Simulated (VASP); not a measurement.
# WS2 (C2/c) in VASP: further runs, part 2 of 2

VASP 6.6.1. The steps go on from the part before.

## Step 3: Single point, PBEsol (atoms displaced along a vibrational mode)

Contents of INCAR:

```
SYSTEM = WS2
PREC = Accurate
ENCUT = 520
EDIFF = 1E-6
ISMEAR = 0
SIGMA = 0.05
LREAL = .FALSE.
LASPH = .TRUE.
NELM = 100
ALGO = Normal
ISIF = 2
LWAVE = .FALSE.
LCHARG = .FALSE.
GGA = PS
NBANDS = 35
```

Contents of KPOINTS:

```
Automatic mesh
0
G
  12 12 2
  0 0 0
```

Contents of POSCAR:

```
WS2
1.0
    3.1461313781      0.0000000000      0.0000000000
   -1.5730656891      2.7246296971      0.0000000000
    0.0000000000      0.0000000000     12.6917314098
W S
2 4
Direct
    0.3333333333      0.6666666667      0.2500000000
    0.6666666667      0.3333333333      0.7500000000
    0.3619398946      0.6666666667      0.6264891170
    0.6952732279      0.3333333333      0.1264891170
    0.3047267721      0.6666666667      0.8735108830
    0.6380601054      0.3333333333      0.3735108830
```

Potentials or basis: VASP PAW PBE potentials, release 64 (W_sv, S).

Launch:

```console
$ cat potpaw_PBE.64/W_sv/POTCAR potpaw_PBE.64/S/POTCAR > POTCAR
$ mpirun -np 1 vasp_std > vasp.out
```

OUTCAR:

```text
SYSTEM = WS2
   PREC = Accurate
   ENCUT = 520
   EDIFF = 1E-6
   ISMEAR = 0
   LREAL = .FALSE.
   LASPH = .TRUE.
   NELM = 100
   ISIF = 2
   GGA = PS

 ion  position               nearest neighbor table
   1  0.333  0.667  0.250-   4 2.34   6 2.34   6 2.40   4 2.40   6 2.46   4 2.46
   2  0.667  0.333  0.750-   5 2.34   3 2.34   3 2.40   5 2.40   3 2.46   5 2.46
   3  0.362  0.667  0.626-   2 2.34   2 2.40   2 2.46
   4  0.695  0.333  0.126-   1 2.34   1 2.40   1 2.46
   5  0.305  0.667  0.874-   2 2.34   2 2.40   2 2.46
   6  0.638  0.333  0.374-   1 2.34   1 2.40   1 2.46

[... 1120 lines left out ...]
  -------------------------------------------------------------------------------------
  Total        0.3007202      0.2775590      0.7907923     -0.0000000      0.0000000      5.6719063
  in kB        4.4286162      4.0875279     11.6457592     -0.0000000      0.0000000     83.5284495
  external PRESSURE =       6.7206344 kB  Pullay stress =       0.0000000 kB

 VOLUME and BASIS-vectors are now :
 -----------------------------------------------------------------------------
  energy-cutoff  :      520.00
  volume of cell :      108.79
      direct lattice vectors                 reciprocal lattice vectors
     3.146131378  0.000000000  0.000000000     0.317850681  0.183511176  0.000000000
    -1.573065689  2.724629697  0.000000000     0.000000000  0.367022352  0.000000000
     0.000000000  0.000000000 12.691731410     0.000000000  0.000000000  0.078791456

 POSITION                                       TOTAL-FORCE (eV/Angst)
 -----------------------------------------------------------------------------------
     -0.00000      1.81642      3.17293        -0.000000      0.135504      0.000000
      1.57307      0.90821      9.51880         0.000000     -0.135504      0.000000
      0.09000      1.81642      7.95123        -0.926808      0.068639     -0.126567
      1.66307      0.90821      1.60537        -0.926808     -0.068639     -0.126567
     -0.09000      1.81642     11.08637         0.926808      0.068639      0.126567
      1.48307      0.90821      4.74050         0.926808     -0.068639      0.126567
 -----------------------------------------------------------------------------------
    total drift:                               -0.000000      0.000000     -0.000000

  FREE ENERGIE OF THE ION-ELECTRON SYSTEM (eV)
  ---------------------------------------------------
  free  energy   TOTEN  =       -50.3870636892 eV

  energy  without entropy=      -50.3870636892  energy(sigma->0) =      -50.38706369
```

stdout:

```text
POSCAR found type information on POSCAR W S
 POSCAR found :  2 types and       6 ions
 scaLAPACK will be used
 -----------------------------------------------------------------------------
|                                                                             |
|                                                                             |
|     You enforced a specific xc type in the INCAR file but a different       |
|     I HOPE YOU KNOW WHAT YOU ARE DOING!                                     |
|                                                                             |
 -----------------------------------------------------------------------------

 LDA part: xc-table for (Slater+PW92), standard interpolation
 POSCAR, INCAR and KPOINTS ok, starting setup
 FFT: planning ... GRIDC
 FFT: planning ... GRID_SOFT
 FFT: planning ... GRID
 WAVECAR not read
 entering main loop
```

It took 4.3 min on 1 thread of Intel Xeon 8481C, shared host; peak memory 0.4 GiB.

What came out:

```yaml
Free_energy: -50.3871 eV
Pressure: 0.7 GPa
Largest_force: 0.938 eV/Å
Band_gap_on_the_k_mesh: 1.09 eV (least direct gap 1.85 eV)
```

Forces in eV/Å, atoms in the order of the input:
```
W    0.000  0.136  0.000
W    0.000 -0.136  0.000
S   -0.927  0.069 -0.127
S   -0.927 -0.069 -0.127
S    0.927  0.069  0.127
S    0.927 -0.069  0.127
```

Levels at points of the mesh, in eV from the valence-band top:
| k point | band 23 | band 24 | band 25 | band 26 | band 27 | band 28 | band 29 | band 30 |
| --- | --- | --- | --- | --- | --- | --- | --- | --- |
| (0.00, 0.00, 0.00) | -2.10 | -1.63 | -1.10 | 0.00 | 2.28 | 2.29 | 2.30 | 2.32 |
| (0.50, 0.00, 0.00) | -1.79 | -1.65 | -1.52 | -1.44 | 2.44 | 2.47 | 2.71 | 3.00 |
| (0.00, 0.50, 0.00) | -1.78 | -1.64 | -1.56 | -1.45 | 2.44 | 2.46 | 2.70 | 2.98 |
| (0.00, 0.00, 0.50) | -2.11 | -2.11 | -0.32 | -0.32 | 2.29 | 2.29 | 2.31 | 2.31 |
| (0.50, 0.00, 0.50) | -1.72 | -1.71 | -1.48 | -1.47 | 2.45 | 2.46 | 2.85 | 2.90 |
| (0.00, 0.50, 0.50) | -1.71 | -1.71 | -1.49 | -1.49 | 2.45 | 2.45 | 2.86 | 2.86 |

Caveat: the cell differs from its parent crystal (atoms displaced along a vibrational mode); the PAW data sets were made with another functional, which shifts forces and pressure a little; spin-orbit coupling is left out, which moves the levels of the heavy elements; this functional lacks dispersion, which binds layers or chains, so the pressure and a relaxed spacing across them are unreliable. A k mesh can miss the band edges.

## Step 4: Single point, PBEsol (atoms displaced along a vibrational mode)

Contents of INCAR:

```
ALGO     = Normal         # electronic algorithm
EDIFF    = 1E-6           # SCF threshold, eV
ENCUT    = 520            # plane-wave cutoff, eV
GGA      = PS             # functional
ISIF     = 2              # what is computed and relaxed
ISMEAR   = 0              # smearing method
LASPH    = T              # aspherical terms in the spheres
LCHARG   = F              # write CHGCAR
LREAL    = F              # projectors in reciprocal space
LWAVE    = F              # write WAVECAR
NBANDS   = 35             # bands
NELM     = 80             # most SCF steps
PREC     = Accurate       # precision mode
SIGMA    = 0.05           # smearing width, eV
```

Contents of KPOINTS:

```
k-points
0
Gamma
  12 12 2
```

Contents of POSCAR:

```
WS2
1.0
    3.1461313781      0.0000000000      0.0000000000
   -1.5730656891      2.7246296971      0.0000000000
    0.0000000000      0.0000000000     12.6917314098
W S
2 4
Direct
    0.3333333333      0.6666666667      0.2500000000
    0.6666666667      0.3333333333      0.7500000000
    0.3142622925      0.6666666667      0.6264891170
    0.6475956258      0.3333333333      0.1264891170
    0.3524043742      0.6666666667      0.8735108830
    0.6857377075      0.3333333333      0.3735108830
```

Launch:

```console
$ cat potpaw_PBE.64/W_sv/POTCAR potpaw_PBE.64/S/POTCAR > POTCAR
$ mpirun -np 1 vasp_std > vasp.out
```

Wall time 4.5 min (1 thread of Intel Xeon 8481C, shared host); peak memory 0.4 GiB.

Results (log left out):

| Item | Value |
| --- | --- |
| Free energy | -50.4798 eV |
| Pressure | 0.4 GPa |
| Largest force | 0.623 eV/Å |
| Band gap on the k mesh | 1.10 eV (least direct gap 1.86 eV) |

Forces on the atoms (eV/Å):
```
W    0.000  0.060  0.000
W    0.000 -0.060  0.000
S    0.619  0.031 -0.068
S    0.619 -0.031 -0.068
S   -0.619  0.031  0.068
S   -0.619 -0.031  0.068
```

Stress tensor (GPa, compression positive):
```
 0.26  0.00 -5.57
 0.00  0.24  0.00
-5.57  0.00  0.61
```

Levels at points of the mesh, in eV from the valence-band top:
```csv
k point,band 22,band 23,band 24,band 25,band 26,band 27,band 28,band 29,band 30,band 31
"(0.00, 0.00, 0.00)",-2.09,-2.08,-1.64,-1.11,0.00,2.36,2.37,2.38,2.39,2.64
"(0.50, 0.00, 0.00)",-2.69,-1.78,-1.65,-1.55,-1.44,2.46,2.49,2.73,3.01,3.24
"(0.00, 0.50, 0.00)",-2.69,-1.78,-1.64,-1.57,-1.45,2.46,2.49,2.73,3.01,3.25
"(0.00, 0.00, 0.50)",-2.10,-2.10,-2.10,-0.33,-0.33,2.36,2.36,2.39,2.39,2.67
"(0.50, 0.00, 0.50)",-2.70,-1.72,-1.71,-1.49,-1.49,2.47,2.47,2.88,2.91,3.50
"(0.00, 0.50, 0.50)",-2.77,-1.71,-1.71,-1.50,-1.50,2.47,2.47,2.89,2.89,3.52
```

Caveat: the cell differs from its parent crystal (atoms displaced along a vibrational mode); the PAW data sets were made with another functional, which shifts forces and pressure a little; spin-orbit coupling is left out, which moves the levels of the heavy elements; this functional lacks dispersion, which binds layers or chains, so the pressure and a relaxed spacing across them are unreliable. A k mesh can miss the band edges.

## Step 5: Overview

| cell | gap on the mesh (eV) | pressure (GPa) | largest force (eV/Å) |
| --- | --- | --- | --- |
| as given, atomic positions A | 1.07 | 1.1 | 1.26 |
| as given, atomic positions B | 1.09 | 0.7 | 0.94 |
| as given, atomic positions C | 1.10 | 0.4 | 0.62 |

Alike in all rows: task single point; level PBEsol; potentials or basis VASP PAW PBE potentials, release 64 (W_sv, S); no spin polarisation; k mesh 12 × 12 × 2; cutoff (eV) 520; smearing gaussian 0.05 eV.

Caveats: the PAW data sets were made with another functional, which shifts forces and pressure a little; spin-orbit coupling is left out, which moves the levels of the heavy elements; this functional lacks dispersion, which binds layers or chains, so the pressure and a relaxed spacing across them are unreliable.

Absolute energies hang on the potentials; compare differences alone.
